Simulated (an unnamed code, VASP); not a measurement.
## B3As: VASP beside the unnamed code

```
B As
1.0
    -1.47515    1.47515    4.79218
     1.47515   -1.47515    4.79218
     1.47515    1.47515   -4.79218
B As
3 1
Direct
  0.50000 0.50000 0.00000
  0.25000 0.75000 0.50000
  0.75000 0.25000 0.50000
  0.00000 0.00000 0.00000
```

Alike in both runs: functional r2SCAN; k mesh 8 × 8 × 8; occupations gaussian, width 0.1 eV; no spin polarisation.

The unnamed code relaxed the structure, and its values are those at the end. VASP's run is a single point on that final structure, the one shown.

|  | VASP | unnamed code |
| --- | --- | --- |
| version | VASP 6.6.1 | unnamed code |
| potentials or method | VASP PAW PBE potentials, release 64 (B, As) | scalar-relativistic, plane waves, PAW |
| plane-wave cutoff (eV) | 520 | 500 |
| valence electrons in the cell | 14 | 24 |

```csv
,VASP,unnamed code,unnamed code less VASP
gap on the k mesh at the Fermi level (eV),none,none,-
pressure (GPa),0.5,0.3,-0.18
```

VASP's potentials were made for PBE, not for r2SCAN. A gap of «none» marks a metal or a gap that the smearing closes. With one functional, cell and mesh, what is left measures potentials, basis and numerics. VASP's potentials hold 14 valence electrons a cell and the unnamed code's 24, so a difference there can come from the potentials and not from the codes.

The k mesh is coarse, so the values compare programs but aren't converged.

Cost of the runs:

|  | VASP | unnamed code |
| --- | --- | --- |
| wall time | not given | 85 s |
| run on | 1 core | 1 thread |
| processor | Intel Xeon 8259CL | Arm Neoverse V2 |
| launch command | `mpirun -np 1 vasp_std > vasp.out` | `dft run input.yaml --threads 1 --pin off --max-ram 2560MiB --backend cpu --events-out ev --progress --plain --runs-dir out` |

Each time is that of a single run on a shared host, so it is rough. The unnamed code's time covers its whole relaxation, of 12 steps. The unnamed code was a development build.
